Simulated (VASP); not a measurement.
SmF:

```
Sm F
1.0
     0.00000    2.69631    2.69631
     2.69631    0.00000    2.69631
     2.69631    2.69631    0.00000
Sm F
1 1
Direct
  0.00000 0.00000 0.00000
  0.50000 0.50000 0.50000
```

The cell was generated, and may not be a known phase.

| Item | Value |
| --- | --- |
| Program | VASP 6.6.1 |
| Task | relaxation of cell and atoms |
| Functional | PBE |
| Potentials or basis | VASP PAW PBE potentials, release 64 (Sm_3, F), 4f in core |
| Cutoff | 600 eV |
| k mesh | 18 × 18 × 18 |
| Occupations | gaussian, width 0.1 eV |
| Spin | no spin polarisation |

At the start: pressure -4.7 GPa; volume 19.60 Å³/atom.

**Question.** How do energy, volume and symmetry change on relaxing?

**Answer.** Over 3 steps the energy falls by 28.5 meV/atom and the volume is 17.82 Å³/atom (-9.1 %); space group Fm-3m (No. 225, to 0.1 Å) before and after.

The path:
```
step  energy change (eV)  largest force (eV/Å)  pressure (GPa)  volume (Å³)
   1              0.0000                0.0000           -4.68        39.20
   2             -0.0561                0.0000           -0.69        36.04
   3             -0.0570                0.0000            0.00        35.64
```

Final structure:
```xyz
2
Lattice="0.0000 2.6119 2.6119 2.6119 0.0000 2.6119 2.6119 2.6119 0.0000" Properties=species:S:1:pos:R:3 pbc="T T T"
Sm    0.0000    0.0000    0.0000
F     2.6119    2.6119    2.6119
```

Caveat: the run has no spin polarisation.

The PBE cell relaxation behind this (2 atoms in its input) took 3.5 min of wall time on one MPI rank of Intel Xeon Platinum 8259CL (Skylake/Cascade Lake). Launch command: `mpirun -np 1 vasp_std > vasp.out`. The host was shared, so the time is rough.
